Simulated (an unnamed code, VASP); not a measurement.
**MgCd2Te3 in VASP and in the unnamed code**

```
Mg Cd Te
1.0
    -2.32869    4.45628    4.73996
     2.32869   -4.45628    4.73996
     2.32869    4.45628   -4.73996
Mg Cd Te
1 2 3
Cartesian
  0.0000 4.4563 0.0000
  0.0000 4.4563 2.8891
  2.3287 0.0000 1.8509
  2.3287 2.7860 0.0000
  0.0000 1.6703 4.7400
  0.0000 0.0000 0.0000
```

Alike in both runs: functional PBE; k mesh 10 × 10 × 10; occupations gaussian, width 0.1 eV; no spin polarisation.

The unnamed code relaxed the structure, and its values are those at the end. VASP's run is a single point on that final structure, the one shown.

|  | VASP | unnamed code |
| --- | --- | --- |
| version | VASP 6.6.1 | unnamed code |
| potentials or method | VASP PAW PBE potentials, release 64 (Mg, Cd, Te) | scalar-relativistic, plane waves, PAW |
| plane-wave cutoff (eV) | 520 | 420 |
| valence electrons in the cell | 44 | 98 |

```tsv
	VASP	unnamed code	unnamed code less VASP
gap on the k mesh at the Fermi level (eV)	none	none	-
pressure (GPa)	0.0	0.0	-0.03
rms of the force components (eV/Å)	0.008	0.001	-0.0072
```

A gap of «none» marks a metal or a gap that the smearing closes. VASP's potentials hold 44 valence electrons a cell and the unnamed code's 98, so a difference there can come from the potentials and not from the codes.

Spin-orbit coupling is off throughout.

Run times:

- unnamed code: 7.9 min of wall time on 1 thread of an AMD EPYC 7B13 (Zen 3), started by `dft run input.yaml --threads 1 --pin off --max-ram 2560MiB --backend cpu --events-out ev --progress --plain --runs-dir out`.

Each time is that of a single run on a shared host, so it is rough. The unnamed code's time covers its whole relaxation, of 6 steps. The unnamed code was a development build.
